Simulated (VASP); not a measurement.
## ScAlN2: single point with PBE

ScAlN2:

```xyz
4
Lattice="3.3223 0.0000 0.0000 -1.6611 2.8772 0.0000 0.0000 0.0000 5.1666" Properties=species:S:1:pos:R:3 pbc="T T T"
Al    0.0000    1.9181   -0.0052
Sc    1.6611    0.9591    2.5094
N     0.0000    1.9181    1.8706
N     1.6611    0.9591    4.6667
```

```json
{"Program": "VASP 6.6.1", "Task": "single point", "Functional": "PBE", "Potentials or basis": "VASP PAW PBE potentials, release 64 (Al, Sc_sv, N)", "Cutoff": "600 eV", "k mesh": "6 × 6 × 4", "Occupations": "gaussian, width 0.01 eV", "Spin": "no spin polarisation"}
```

| Property | Result |
| --- | --- |
| Pressure | 3.0 GPa |
| Largest force | 0.129 eV/Å |
| Band gap on the k mesh | 3.20 eV |

Forces on the atoms (eV/Å):
```
Al   0.000  0.000 -0.129
Sc   0.000  0.000  0.079
N    0.000  0.000  0.053
N    0.000  0.000 -0.003
```

Levels at points of the mesh, in eV from the valence-band top:
| k point | band 9 | band 10 | band 11 | band 12 | band 13 | band 14 | band 15 | band 16 |
| --- | --- | --- | --- | --- | --- | --- | --- | --- |
| (0.00, 0.00, 0.00) | -1.50 | -0.62 | -0.62 | -0.33 | 3.26 | 5.03 | 5.03 | 6.72 |
| (0.50, 0.00, 0.00) | -1.91 | -1.51 | -0.54 | -0.26 | 3.68 | 4.89 | 5.57 | 5.59 |
| (0.00, 0.00, 0.50) | -1.56 | -1.43 | -0.61 | -0.61 | 4.85 | 5.36 | 5.36 | 6.15 |
| (0.50, 0.00, 0.50) | -1.77 | -1.70 | -0.27 | -0.23 | 3.78 | 4.80 | 5.60 | 5.81 |

Wall time 28 s on 1 thread of Intel Xeon 8481C, with other jobs on the host, peak memory 0.19 GiB.

Caveat: the cell stands under pressure. A k mesh can miss the band edges.
